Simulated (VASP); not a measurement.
# PtSe2 in VASP: single point with PBE+D3(BJ)

Aim: the single point of PtSe2 with PBE+D3(BJ).

Everything below comes from runs of VASP 6.6.1. Logs are shortened: lines on timing, memory, paths and dates and some standing lists are left out, and cuts for length are marked.

## (1) The cell of the first run

The cell holds a slab with vacuum, 9 atoms: a = 6.421 Å, b = 6.421 Å, c = 20.820 Å, α = 90.00°, β = 90.00°, γ = 120.00°.

## (2) Single point, PBE+D3(BJ)

INCAR

```
SYSTEM = PtSe2
PREC = Accurate
ENCUT = 400
EDIFF = 1E-6
ISMEAR = 0
SIGMA = 0.04
LREAL = .False.
LASPH = .True.
NELM = 120
ALGO = Normal
ISIF = 2
LWAVE = .False.
LCHARG = .False.
LDIPOL = .True.
IDIPOL = 3
DIPOL = 0.5 0.5 0.423
GGA = PE
IVDW = 12
NBANDS = 43
GGA_COMPAT = .False.
NELMDL = -8
```

KPOINTS

```
regular mesh
0
Gamma
  6 6 1
  0 0 0
```

POSCAR

```
PtSe2
1.0
    5.5603808933      3.2102874056      0.0000000000
   -5.5603808933      3.2102874056      0.0000000000
    0.0000000000      0.0000000000     20.8200000000
Se Pt
6 3
Direct
    0.3333330000      0.3333330000      0.3590650755
    0.6689182572      1.0078898029      0.3590691626
   -0.0056169114      0.6688695767      0.3590762882
    0.3305502331      0.9972953869      0.4860937407
    0.6612098088      0.6716978368      0.4861079623
    0.0048784749      0.3410869289      0.4861098103
   -0.0011358257      0.0033624910      0.4232779874
    0.3322092897      0.6700292081      0.4209528326
    0.6655653117      0.3366901739      0.4239102437
```

Potentials or basis: VASP PAW PBE potentials, release 64 (Se, Pt).

Run with:

```console
$ cat potpaw_PBE.64/Se/POTCAR potpaw_PBE.64/Pt/POTCAR > POTCAR
$ mpirun -np 1 vasp_std > vasp.out
```

OUTCAR:

```text
SYSTEM = PtSe2
   PREC = Accurate
   ENCUT = 400
   EDIFF = 1E-6
   ISMEAR = 0
   LREAL = .False.
   LASPH = .True.
   NELM = 120
   ISIF = 2
   GGA = PE
   IVDW = 12
   NELMDL = -8
 IVDW          = 12

 ion  position               nearest neighbor table
   1  0.333  0.333  0.359-   9 2.52   7 2.52   8 2.52
   2  0.669  0.008  0.359-   9 2.51   7 2.52   8 2.52
   3  0.994  0.669  0.359-   9 2.52   7 2.52   8 2.52
   4  0.331  0.997  0.486-   8 2.51   7 2.52   9 2.52
   5  0.661  0.672  0.486-   8 2.51   7 2.52   9 2.52
   6  0.005  0.341  0.486-   8 2.51   7 2.52   9 2.52
   7  0.999  0.003  0.423-   5 2.52   4 2.52   6 2.52   2 2.52   1 2.52   3 2.52
   8  0.332  0.670  0.421-   4 2.51   6 2.51   5 2.51   3 2.52   1 2.52   2 2.52
   9  0.666  0.337  0.424-   2 2.51   3 2.52   1 2.52   6 2.52   4 2.52   5 2.52

  LATTYP: Found a hexagonal cell.
 ALAT       =     6.4205748111
 C/A-ratio  =     3.2427003208

  Lattice vectors:

 A1 = (   5.5603808933,   3.2102874056,   0.0000000000)
 A2 = (  -5.5603808933,   3.2102874056,   0.0000000000)
 A3 = (   0.0000000000,   0.0000000000,  20.8200000000)

Analysis of symmetry for initial positions (statically):
=====================================================================
 Subroutine PRICEL returns:
 Original cell was already a primitive cell.

 Routine SETGRP: Setting up the symmetry group for a
 hexagonal supercell.

 Subroutine GETGRP returns: Found  1 space group operations
 (whereof  1 operations were pure point group operations)
 out of a pool of 24 trial point group operations.

The static configuration has the point symmetry C_1 .

Analysis of symmetry for dynamics (positions and initial velocities):
=====================================================================
 Subroutine PRICEL returns:
 Original cell was already a primitive cell.

 Routine SETGRP: Setting up the symmetry group for a
 hexagonal supercell.

 Subroutine GETGRP returns: Found  1 space group operations
 (whereof  1 operations were pure point group operations)
 out of a pool of 24 trial point group operations.

The dynamic configuration has the point symmetry C_1 .

 Subroutine INISYM returns: Found  1 space group operations
 (whereof  1 operations are pure point group operations),
 and found     1 'primitive' translations

----------------------------------------------------------------------------------------

                                     Primitive cell

  volume of cell :     743.2915

  direct lattice vectors                    reciprocal lattice vectors
     5.560380893  3.210287406  0.000000000     0.089921897  0.155749295  0.000000000
    -5.560380893  3.210287406  0.000000000    -0.089921897  0.155749295  0.000000000
     0.000000000  0.000000000 20.820000000     0.000000000  0.000000000  0.048030740

  length of vectors
     6.420574811  6.420574811 20.820000000     0.179843795  0.179843795  0.048030740

  position of ions in fractional coordinates (direct lattice)
     0.333333000  0.333333000  0.359065075
     0.668918257  0.007889803  0.359069163
     0.994383089  0.668869577  0.359076288
     0.330550233  0.997295387  0.486093741
     0.661209809  0.671697837  0.486107962
     0.004878475  0.341086929  0.486109810
     0.998864174  0.003362491  0.423277987
     0.332209290  0.670029208  0.420952833
     0.665565312  0.336690174  0.423910244

  ion indices of the primitive-cell ions
   primitive index   ion index
                 1           1
                 2           2
                 3           3
                 4           4
                 5           5
                 6           6
                 7           7
                 8           8
                 9           9

----------------------------------------------------------------------------------------

 KPOINTS: regular mesh

Automatic generation of k-mesh.
 Grid dimensions read from file:
 generate k-points for:    6    6    1

 Generating k-lattice:

  Cartesian coordinates                     Fractional coordinates (reciprocal lattice)
     0.014986983  0.025958216  0.000000000     0.166666667 -0.000000000  0.000000000
    -0.014986983  0.025958216  0.000000000    -0.000000000  0.166666667  0.000000000
     0.000000000  0.000000000  0.048030740     0.000000000  0.000000000  1.000000000

  Length of vectors
     0.029973966  0.029973966  0.048030740

  Shift w.r.t. Gamma in fractional coordinates (k-lattice)
     0.000000000  0.000000000  0.000000000

 Subroutine IBZKPT returns following result:
 ===========================================

 Found     20 irreducible k-points:

 Following reciprocal coordinates:
            Coordinates               Weight
  0.000000  0.000000  0.000000      1.000000
  0.166667 -0.000000  0.000000      2.000000
 -0.000000  0.166667  0.000000      2.000000
 -0.166667  0.166667  0.000000      2.000000
  0.333333 -0.000000  0.000000      2.000000
 -0.000000  0.333333  0.000000      2.000000
[... 12 lines left out ...]
  0.500000 -0.166667  0.000000      2.000000
  0.333333  0.333333  0.000000      2.000000
   k-points           NKPTS =     20   k-points in BZ     NKDIM =     20   number of bands    NBANDS=     43
   number of dos      NEDOS =    301   number of ions     NIONS =      9
   total plane-waves  NPLWV = 246960
   dimension x,y,z NGX =    42 NGY =   42 NGZ =  140
   dimension x,y,z NGXF=    84 NGYF=   84 NGZF=  280
   ions per type =               6   3
   NGX,Y,Z   is equivalent  to a cutoff of  10.87, 10.87, 11.18 a.u.
   NGXF,Y,Z  is equivalent  to a cutoff of  21.75, 21.75, 22.36 a.u.
 SYSTEM =  PtSe2
   PREC   = accura    normal or accurate (medium, high low for compatibility)
   ISTART =      0    job   : 0-new  1-cont  2-samecut
   ICHARG =      2    charge: 1-file 2-atom 10-const
   ISPIN  =      1    spin polarized calculation?
   LNONCOLLINEAR =      F non collinear calculations
   LSORBIT =      F    spin-orbit coupling
   LASPH  =      T    aspherical Exc in radial PAW
   ENCUT  =  400.0 eV  29.40 Ry    5.42 a.u.  10.47 10.47 33.95*2*pi/ulx,y,z
   NELM   =    120;   NELMIN=  2; NELMDL= -8     # of ELM steps
   EDIFF  = 0.1E-05   stopping-criterion for ELM
   LREAL  =      F    real-space projection
   EDIFFG = 0.1E-04   stopping-criterion for IOM
   NSW    =      0    number of steps for IOM
   IBRION =     -1    ionic relax: 0-MD 1-quasi-New 2-CG
   NFREE  =      0    steps in history (QN), initial steepest desc. (CG)
   ISIF   =      2    stress and relaxation
   ISYM   =      2    0-nonsym 1-usesym 2-fastsym
   POTIM  = 0.5000    time-step for ionic-motion
   TEBEG  =    0.0;   TEEND  =   0.0 temperature during run
   PSTRESS=    0.0 pullay stress
   NELECT =      66.0000    total number of electrons
   NUPDOWN=      -1.0000    fix difference up-down
   EMIN   =  10.00;   EMAX   =-10.00  energy-range for DOS
   EFERMI =   0.00;   METHOD = LEGACY
   ISMEAR =     0;   SIGMA  =   0.04  broadening in eV -4-tet -1-fermi 0-gaus
   EFERMI_NEDOS =   21; number of points for ismear=-14 and -15
   IALGO  =     38    algorithm
   IMIX   =      4    mixing-type and parameters
     AMIX     =   0.40;   BMIX     =  1.00
     AMIX_MAG =   1.60;   BMIX_MAG =  1.00
  volume/ion in A,a.u.               =      82.59       557.33
  Fermi-wavevector in a.u.,A,eV,Ry     =   0.730359  1.380178  7.257679  0.533424
  Thomas-Fermi vector in A             =   1.822309
   LORBIT       =      0    0 simple, 1 ext, 2 COOP (PROOUT), +10 PAW based schemes
   GGA     = PE    functional components
   LHFCALC =     F    Hartree Fock is set to
   AEXX    =    0.0000 exact exchange contribution
   IVDW    =    12    specifies the selected vdW correction
   LEPSILON=     F    determine dielectric tensor
   LRPA    =     F    only Hartree local field effects (RPA)
 non-spin polarized calculation
 Gauss-broadening in eV      SIGMA  =   0.04
  energy-cutoff  :      400.00
  volume of cell :      743.29
 maximum number of plane-waves:     13560
 NGX is ok and might be reduce to    42
   NGX = 21   NGY = 21   NGZ = 67

 dipolmoment           0.000000      0.000000     -0.001235 electrons x Angstroem

 number of electron      65.9999998 magnetization

 dipolmoment           0.000000      0.000000      0.000126 electrons x Angstroem

 Free energy of the ion-electron system (eV)
  ---------------------------------------------------
  ext. energy  EPLUGINS =         0.00000000
  ---------------------------------------------------
  free energy    TOTEN  =       -42.84943121 eV

  energy without entropy =      -42.84943121  energy(sigma->0) =      -42.84943121

 E-fermi :  -2.7202     XC(G=0):  -3.2612

 val. band max:       -2.9273182014   @ k =   0.0000   0.0000   0.0000
 cond. band min:      -1.4950166778   @ k =   0.3333   0.1667   0.0000
 fundamental gap:      1.4323015236
 Fermi energy:        -2.7202493493

 k-point     1 :       0.0000    0.0000    0.0000
  band No.  band energies     occupation
      1     -16.9841      2.00000
      2     -15.3207      2.00000
      3     -15.3203      2.00000
      4     -15.3093      2.00000
      5     -15.3085      2.00000
      6     -15.2121      2.00000
[... 35 lines left out ...]
     42       2.6635      0.00000
     43       2.7596      0.00000

 k-point     2 :       0.1667   -0.0000    0.0000
  band No.  band energies     occupation
      1     -16.8841      2.00000
      2     -15.4280      2.00000
      3     -15.3745      2.00000
      4     -15.3192      2.00000
      5     -15.3014      2.00000
      6     -15.2159      2.00000
[... 820 lines left out ...]
 k-point    20 :       0.3333    0.3333    0.0000
  band No.  band energies     occupation
      1     -16.0036      2.00000
      2     -15.9891      2.00000
      3     -15.9836      2.00000
      4     -15.2695      2.00000
      5     -15.2674      2.00000
      6     -15.2657      2.00000
[... 35 lines left out ...]
     42       2.0483      0.00000
     43       3.5456      0.00000

------------------------ aborting loop because EDIFF is reached ----------------------------------------

 vacuum level on the upper side and lower side of the slab       (xc-potential included)        -0.136        -0.137

 Edisp (eV)   -2.69087

 E8    (eV) :    -1.2352

  FORCE on cell =-STRESS in cart. coord.  units (eV):
  Direction    XX          YY          ZZ          XY          YZ          ZX
  --------------------------------------------------------------------------------------
  -------------------------------------------------------------------------------------
  Total       0.02535     0.02472     0.07835    -0.00067     0.00028    -0.00154
  in kB       0.05465     0.05328     0.16888    -0.00145     0.00060    -0.00332
  external pressure =        0.09 kB  Pullay stress =        0.00 kB

 VOLUME and BASIS-vectors are now :
 -----------------------------------------------------------------------------
  energy-cutoff  :      400.00
  volume of cell :      743.29
      direct lattice vectors                 reciprocal lattice vectors
     5.560380893  3.210287406  0.000000000     0.089921897  0.155749295  0.000000000
    -5.560380893  3.210287406  0.000000000    -0.089921897  0.155749295  0.000000000
     0.000000000  0.000000000 20.820000000     0.000000000  0.000000000  0.048030740

 POSITION                                       TOTAL-FORCE (eV/Angst)
 -----------------------------------------------------------------------------------
      0.00000      2.14019      7.47573        -0.027877      0.003766      0.001195
      3.67557      2.17275      7.47582         0.012792     -0.028248     -0.000112
      1.80998      5.33952      7.47597         0.015647      0.024466     -0.001044
     -3.70736      4.26277     10.12047        -0.093107      0.107900      0.046560
     -0.05832      4.27902     10.12077         0.136582      0.023613      0.044132
     -1.86945      1.11065     10.12081        -0.044037     -0.131480      0.044129
      5.53537      3.21744      8.81265         0.001378      0.001526     -0.094347
     -1.87841      3.21747      8.76424         0.002618      0.000268      0.035337
      1.82867      3.21753      8.82581        -0.003998     -0.001811     -0.075850
 -----------------------------------------------------------------------------------
    total drift:                                0.000854     -0.000252      0.000711

  FREE ENERGIE OF THE ION-ELECTRON SYSTEM (eV)
  ---------------------------------------------------
  free  energy   TOTEN  =       -45.5403025850 eV

  energy  without entropy=      -45.5403025850  energy(sigma->0) =      -45.54030259

 vacuum level on the upper side and lower side of the slab         2.584         2.583
```

Wall time 12 min (1 thread of AMD EPYC 7R13 (Zen 3), shared host); peak memory 0.7 GiB.

Results:

| Item | Value |
| --- | --- |
| Free energy | -45.5403 eV |
| Largest force | 0.150 eV/Å |
| Band gap on the k mesh | 1.43 eV |
| Dispersion energy per atom | -0.299 eV |

Forces on the atoms (eV/Å):
```
Se  -0.028  0.004  0.001
Se   0.013 -0.028  0.000
Se   0.016  0.024 -0.001
Se  -0.093  0.108  0.047
Se   0.137  0.024  0.044
Se  -0.044 -0.131  0.044
Pt   0.001  0.002 -0.094
Pt   0.003  0.000  0.035
Pt  -0.004 -0.002 -0.076
```

Levels at points of the mesh, in eV from the valence-band top:
| k point | band 31 | band 32 | band 33 | band 34 | band 35 | band 36 |
| --- | --- | --- | --- | --- | --- | --- |
| (0.00, 0.00, 0.00) | -0.68 | 0.00 | 0.00 | 1.76 | 1.76 | 1.78 |
| (0.50, 0.00, 0.00) | -0.72 | -0.10 | -0.09 | 1.71 | 1.74 | 1.83 |
| (0.00, 0.50, 0.00) | -0.72 | -0.10 | -0.09 | 1.71 | 1.74 | 1.83 |
| (0.50, 0.50, 0.00) | -0.72 | -0.10 | -0.09 | 1.71 | 1.74 | 1.83 |

Caveat: spin-orbit coupling is left out, which moves the levels of the heavy elements.
